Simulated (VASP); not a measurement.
# Pb in VASP: single point with PBE

Aim: the single point of Pb with PBE.

All numbers are computed with VASP 6.6.1; they aren't measurements. Logs are shortened: lines on timing, memory, paths and dates and some standing lists are left out, and cuts for length are marked.

## 1. The cell of the first run

The cell holds a sublattice, 4 atoms: a = 5.791 Å, b = 5.955 Å, c = 5.452 Å, α = 90.00°, β = 90.00°, γ = 90.00°.

## 2. Single point, PBE

Contents of INCAR:

```
PREC = Accurate
ENCUT = 400
EDIFF = 1E-6
ISMEAR = 0
SIGMA = 0.1
LREAL = F
LASPH = T
NELM = 120
ALGO = Normal
ISIF = 2
LWAVE = F
LCHARG = F
GGA = PE
NBANDS = 36
GGA_COMPAT = F
```

Contents of KPOINTS:

```
Automatic mesh
0
Gamma
  6 4 6
```

Contents of POSCAR:

```
Pb
1.0
    5.7907900000      0.0000000000      0.0000000000
    0.0000000000      5.9551200000      0.0000000000
    0.0000000000      0.0000000000      5.4517000000
Pb
4
Direct
    0.4740810000      0.2786270000      0.7524840000
    0.9740810000      0.7213730000      0.7524840000
    0.5259190000      0.7213730000      0.2524840000
    0.0259190000      0.2786270000      0.2524840000
```

Potentials or basis: VASP PAW PBE potentials, release 64 (Pb_d).

Launch:

```console
$ cat potpaw_PBE.64/Pb_d/POTCAR > POTCAR
$ mpirun -np 1 vasp_std > vasp.out
```

OUTCAR:

```text
PREC = Accurate
   ENCUT = 400
   EDIFF = 1E-6
   ISMEAR = 0
   LREAL = F
   LASPH = T
   NELM = 120
   ISIF = 2
   GGA = PE

 ion  position               nearest neighbor table
   1  0.474  0.279  0.752-   4 3.76   4 3.76   3 3.80   3 3.80   2 3.92   2 3.92
   2  0.974  0.721  0.752-   3 3.76   3 3.76   4 3.80   4 3.80   1 3.92   1 3.92
   3  0.526  0.721  0.252-   2 3.76   2 3.76   1 3.80   1 3.80   4 3.92   4 3.92
   4  0.026  0.279  0.252-   1 3.76   1 3.76   2 3.80   2 3.80   3 3.92   3 3.92

  LATTYP: Found a simple orthorhombic cell.
 ALAT       =     5.4517000000
 B/A-ratio  =     1.0621989471
 C/A-ratio  =     1.0923418383

  Lattice vectors:

 A1 = (   0.0000000000,   0.0000000000,   5.4517000000)
 A2 = (   5.7907900000,   0.0000000000,   0.0000000000)
 A3 = (   0.0000000000,   5.9551200000,   0.0000000000)

Analysis of symmetry for initial positions (statically):
=====================================================================
 Subroutine PRICEL returns:
 Original cell was already a primitive cell.

 Routine SETGRP: Setting up the symmetry group for a
 simple orthorhombic supercell.

 Subroutine GETGRP returns: Found  8 space group operations
 (whereof  1 operations were pure point group operations)
 out of a pool of  8 trial point group operations.

The static configuration has the point symmetry C_1 .
 The point group associated with its full space group is D_2h.

Analysis of symmetry for dynamics (positions and initial velocities):
=====================================================================
 Subroutine PRICEL returns:
 Original cell was already a primitive cell.

 Routine SETGRP: Setting up the symmetry group for a
 simple orthorhombic supercell.

 Subroutine GETGRP returns: Found  8 space group operations
 (whereof  1 operations were pure point group operations)
 out of a pool of  8 trial point group operations.

The dynamic configuration has the point symmetry C_1 .
 The point group associated with its full space group is D_2h.

 Subroutine INISYM returns: Found  8 space group operations
 (whereof  1 operations are pure point group operations),
 and found     1 'primitive' translations

----------------------------------------------------------------------------------------

                                     Primitive cell

  volume of cell :     188.0011

  direct lattice vectors                    reciprocal lattice vectors
[... 91 lines left out ...]
   EDIFF  = 0.1E-05   stopping-criterion for ELM
   LREAL  =      F    real-space projection
   EDIFFG = 0.1E-04   stopping-criterion for IOM
   NSW    =      0    number of steps for IOM
   IBRION =     -1    ionic relax: 0-MD 1-quasi-New 2-CG
   NFREE  =      0    steps in history (QN), initial steepest desc. (CG)
   ISIF   =      2    stress and relaxation
   ISYM   =      2    0-nonsym 1-usesym 2-fastsym
   POTIM  = 0.5000    time-step for ionic-motion
   TEBEG  =    0.0;   TEEND  =   0.0 temperature during run
   PSTRESS=    0.0 pullay stress
   NELECT =      56.0000    total number of electrons
   NUPDOWN=      -1.0000    fix difference up-down
   EMIN   =  10.00;   EMAX   =-10.00  energy-range for DOS
   EFERMI =   0.00;   METHOD = LEGACY
   ISMEAR =     0;   SIGMA  =   0.10  broadening in eV -4-tet -1-fermi 0-gaus
   EFERMI_NEDOS =   21; number of points for ismear=-14 and -15
   IALGO  =     38    algorithm
   IMIX   =      4    mixing-type and parameters
     AMIX     =   0.40;   BMIX     =  1.00
     AMIX_MAG =   1.60;   BMIX_MAG =  1.00
  volume/ion in A,a.u.               =      47.00       317.17
  Fermi-wavevector in a.u.,A,eV,Ry     =   1.093329  2.066092 16.263964  1.195368
  Thomas-Fermi vector in A             =   2.229612
   LORBIT       =      0    0 simple, 1 ext, 2 COOP (PROOUT), +10 PAW based schemes
   GGA     = PE    functional components
   LHFCALC =     F    Hartree Fock is set to
   AEXX    =    0.0000 exact exchange contribution
   IVDW    =     0    specifies the selected vdW correction
   LEPSILON=     F    determine dielectric tensor
   LRPA    =     F    only Hartree local field effects (RPA)
 non-spin polarized calculation
 Gauss-broadening in eV      SIGMA  =   0.10
  energy-cutoff  :      400.00
  volume of cell :      188.00
 maximum number of plane-waves:      3444
 NGX is ok and might be reduce to    40

 number of electron      56.0000006 magnetization

 Free energy of the ion-electron system (eV)
  ---------------------------------------------------
  ext. energy  EPLUGINS =         0.00000000
  ---------------------------------------------------
  free energy    TOTEN  =       -12.72428742 eV

  energy without entropy =      -12.70636473  energy(sigma->0) =      -12.71532607

 E-fermi :   3.3877     XC(G=0):  -8.2213

 val. band max:        3.3727082846   @ k =   0.3333   0.2500   0.1667
 cond. band min:       3.3901817035   @ k =   0.1667   0.5000   0.0000
 fundamental gap:      0.0174734189
 Fermi energy:         3.3877174435

 k-point     1 :       0.0000    0.0000    0.0000
  band No.  band energies     occupation
      1     -13.7624      2.00000
      2     -13.7539      2.00000
      3     -13.7521      2.00000
      4     -13.7306      2.00000
      5     -13.7290      2.00000
      6     -13.7259      2.00000
[... 925 lines left out ...]
     35       6.7473      0.00000
     36       6.7473      0.00000

 [... further k-points ...]

------------------------ aborting loop because EDIFF is reached ----------------------------------------

  FORCE on cell =-STRESS in cart. coord.  units (eV):
  Direction    XX          YY          ZZ          XY          YZ          ZX
  --------------------------------------------------------------------------------------
  -------------------------------------------------------------------------------------
  Total       -6.8756307     -6.8039006     -6.8042208      0.0000000      0.0000000     -0.0000000
  in kB      -58.5953083    -57.9840120    -57.9867403      0.0000000      0.0000000     -0.0000000
  external PRESSURE =     -58.1886869 kB  Pullay stress =       0.0000000 kB

 VOLUME and BASIS-vectors are now :
 -----------------------------------------------------------------------------
  energy-cutoff  :      400.00
  volume of cell :      188.00
      direct lattice vectors                 reciprocal lattice vectors
     5.790790000  0.000000000  0.000000000     0.172688010  0.000000000  0.000000000
     0.000000000  5.955120000  0.000000000     0.000000000  0.167922729  0.000000000
     0.000000000  0.000000000  5.451700000     0.000000000  0.000000000  0.183429022

 POSITION                                       TOTAL-FORCE (eV/Angst)
 -----------------------------------------------------------------------------------
      2.74530      1.65926      4.10232        -0.075916      0.314155      0.000000
      5.64070      4.29586      4.10232        -0.075916     -0.314155      0.000000
      3.04549      4.29586      1.37647         0.075916     -0.314155      0.000000
      0.15009      1.65926      1.37647         0.075916      0.314155      0.000000
 -----------------------------------------------------------------------------------
    total drift:                                0.000000     -0.000000      0.000081

  FREE ENERGIE OF THE ION-ELECTRON SYSTEM (eV)
  ---------------------------------------------------
  free  energy   TOTEN  =       -12.7242874214 eV

  energy  without entropy=      -12.7063647254  energy(sigma->0) =      -12.71532607
```

Run time: 2.8 min. Hardware: 1 thread of Oxide Virtual Turin-like, shared host; peak memory 0.28 GiB.

What came out:

* Free energy: -12.7243 eV
* Pressure: -5.8 GPa
* Largest force: 0.323 eV/Å
* Band gap on the k mesh: zero (bands 28 and 29 overlap by 1.40 eV)

Forces in eV/Å, atoms in the order of the input:
```
Pb  -0.076  0.314  0.000
Pb  -0.076 -0.314  0.000
Pb   0.076 -0.314  0.000
Pb   0.076  0.314  0.000
```

Caveat: spin-orbit coupling is left out, which moves the levels of the heavy elements.
